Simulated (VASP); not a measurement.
Input of a VASP 6.6.1 run:

File INCAR:

```
SYSTEM = Ge
ALGO = Normal
EDIFF = 1E-6
ENCUT = 500
GGA = PS
GGA_COMPAT = .False.
ISIF = 2
ISMEAR = 0
LASPH = .True.
LCHARG = .True.
LELF = .True.
LREAL = .False.
LVHAR = .True.
LWAVE = .False.
NBANDS = 36
NELM = 120
PREC = Accurate
SIGMA = 0.1
```

Contents of KPOINTS:

```
Automatic mesh
0
Gamma
  5 5 2
  0 0 0.5
```

The input POSCAR:

```
Ge
1.0
    4.0504000000      0.0000000000      0.0000000000
   -2.0252000000      3.5077500000      0.0000000000
    0.0000000000      0.0000000000     10.9933600000
Ge
4
Direct
    0.0000000000      0.0000000000      0.9774500000
    0.0000000000      0.0000000000      0.4774500000
    0.3333333333      0.6666666667      0.9148500000
    0.6666666667      0.3333333333      0.4148500000
```

Potentials or basis: VASP PAW PBE potentials, release 64 (Ge_d).

Command:

```bash
$ cat potpaw_PBE.64/Ge_d/POTCAR > POTCAR
$ mpirun -np 1 vasp_std > vasp.out
```

(1) What does it give for the band gap on the k mesh?

(2) What does it give for the largest force?

(3) Estimate the pressure.

Results:

(1) 0.80 eV.

(2) 0.165 eV/Å.

(3) -1.6 GPa.

Caveat: the PAW data sets were made with another functional, which shifts forces and pressure a little; a shifted mesh leaves out Γ, where band edges can lie.

Cost: the PBEsol single point behind this (4 atoms in its input) took 44 s (wall time) on one MPI rank of Intel Xeon 8481C. The host was shared with other jobs.
